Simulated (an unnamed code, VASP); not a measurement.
# CdSiN2: VASP beside the unnamed code

File INCAR:

```
SYSTEM = CdSiN2
ALGO = Normal ; EDIFF = 1E-6
ENCUT = 700 ; GGA = PE
GGA_COMPAT = .False. ; ISIF = 2
ISMEAR = -1 ; LASPH = .True.
LCHARG = .True. ; LELF = .True.
LREAL = .False. ; LVHAR = .True.
LWAVE = .False. ; NBANDS = 44
NELM = 120 ; PREC = Accurate
SIGMA = 0.02
```

File KPOINTS:

```
k-points
0
Gamma
  6 6 2
  0 0 0
```

The input POSCAR:

```
CdSiN2
1.0
    3.1134437739      0.0000000000      0.0000000000
    0.0000000000      3.1134437739      0.0000000000
    0.0000000000      0.0000000000     10.4155514210
Cd N Si
2 4 2
Direct
    0.5000000000      0.0000000000      0.8612896092
    0.0000000000      0.5000000000      0.1387103908
    0.5000000000      0.5000000000      0.0000000000
    0.0000000000      0.0000000000      0.3241738653
    0.5000000000      0.5000000000      0.5000000000
    0.0000000000      0.0000000000      0.6758261347
    0.5000000000      0.0000000000      0.3956506726
    0.0000000000      0.5000000000      0.6043493274
```

Input for the unnamed code:

```yaml
crystal:
  lattice:
    - [3.1134437739, 0.0, 0.0]
    - [0.0, 3.1134437739, 0.0]
    - [0.0, 0.0, 10.415551421]
  atoms:
    - { symbol: Cd, position: [0.5, 0.0, 0.8612896092] }
    - { symbol: "N", position: [0.5, 0.5, 0.0] }
    - { symbol: Cd, position: [0.0, 0.5, 0.1387103908] }
    - { symbol: "N", position: [0.0, 0.0, 0.3241738653] }
    - { symbol: Si, position: [0.5, 0.0, 0.3956506726] }
    - { symbol: "N", position: [0.5, 0.5, 0.5] }
    - { symbol: Si, position: [0.0, 0.5, 0.6043493274] }
    - { symbol: "N", position: [0.0, 0.0, 0.6758261347] }
kpoints:
  mp_grid: { grid: [6, 6, 2] }
hamiltonian:
  xc: pbe
scf:
  occupations: { method: fermi_dirac, width: 0.02 }
  n_extra_bands: 6
output:
  forces: true
  stress: true
  eigenvalues: true
```

Alike in both runs: task single point; functional PBE; k mesh 6 × 6 × 2; occupations fermi-dirac, width 0.02 eV; no spin polarisation.

|  | VASP | unnamed code |
| --- | --- | --- |
| version | VASP 6.6.1 | unnamed code |
| potentials or method | VASP PAW PBE potentials, release 64 (Cd_sv_GW, N, Si) | plane waves, PAW |
| plane-wave cutoff (eV) | 700 | 420 |
| valence electrons in the cell | 68 | 68 |

The unnamed code gave:

```
pressure (GPa)                     : 0.1
rms of the force components (eV/Å) : 0.012
```

What did VASP give for the same quantities?

Pressure (GPa): -0.1; rms of the force components (eV/Å): 0.015.

How long it took:

|  | VASP | unnamed code |
| --- | --- | --- |
| wall time | not given | 3.9 s |
| run on | 1 core | 2 threads |
| processor | Intel Xeon Platinum 8259CL (Skylake/Cascade Lake) | Arm Neoverse V2 |
| launch command | `mpirun -np 1 vasp_std > vasp.out` | `dft run input.yaml --threads 2 --pin off --max-ram 3686MiB --backend cpu --events-out ev --progress --plain --runs-dir out` |

Each run was timed once on a shared host, so it is rough. A run may also have computed things that aren't shown. The unnamed code was a development build. These times show the scale of the cost.
